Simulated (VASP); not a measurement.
Input of a VASP 6.6.1 run:

INCAR

```
SYSTEM = GeSe2
PREC     = Accurate       ! precision mode
ENCUT    = 410            ! plane-wave cutoff, eV
EDIFF    = 1E-6           ! SCF threshold, eV
ISMEAR   = -1             ! smearing method
SIGMA    = 0.02           ! smearing width, eV
LREAL    = .FALSE.        ! projectors in reciprocal space
LASPH    = .TRUE.         ! aspherical terms in the spheres
NELM     = 120            ! most SCF steps
ALGO     = Normal         ! electronic algorithm
ISIF     = 2              ! what is computed and relaxed
LWAVE    = .FALSE.        ! write WAVECAR
LCHARG   = .FALSE.        ! write CHGCAR
LDIPOL   = .TRUE.       
IDIPOL   = 3            
DIPOL    = 0.5 0.5 0.304
GGA      = PE             ! functional
NBANDS   = 20             ! bands
GGA_COMPAT= .FALSE.      
NELMDL   = -8
```

File KPOINTS:

```
regular mesh
0
G
  12 12 1
  0 0 0
```

POSCAR

```
GeSe2
1.0
    3.6054997192     -0.0180274986      0.0000000000
   -1.8183621313      3.1314680995      0.0000000000
    0.0000000000      0.0000000000     29.6069233864
Ge Se
1 2
Direct
    0.0000000000      0.0000000000      0.3039829530
    0.3335921958      0.6666645167      0.3542399563
    0.6664078042      0.3333354833      0.2537259497
```

Potentials or basis: VASP PAW PBE potentials, release 64 (Ge_d, Se).

Run with:

```bash
$ cat potpaw_PBE.64/Ge_d/POTCAR potpaw_PBE.64/Se/POTCAR > POTCAR
$ mpirun -np 1 vasp_std > vasp.out
```

Q: What does it give for the band gap on the k mesh?

A: Zero (bands 13 and 14 overlap by 0.06 eV).

Q: What does it give for the largest force?

A: 0.381 eV/Å.

Forces in eV/Å, atoms in the order of the input:
```
Ge   0.000  0.000  0.000
Se  -0.014  0.002  0.381
Se   0.014 -0.002 -0.381
```

Caveat: the cell differs from its parent crystal (shear xy strain -1.0%).

Cost: the PBE single point behind this (3 atoms in its input) took 17 min of wall time on one MPI rank of virtual AMD Turin. The host was shared with other jobs.
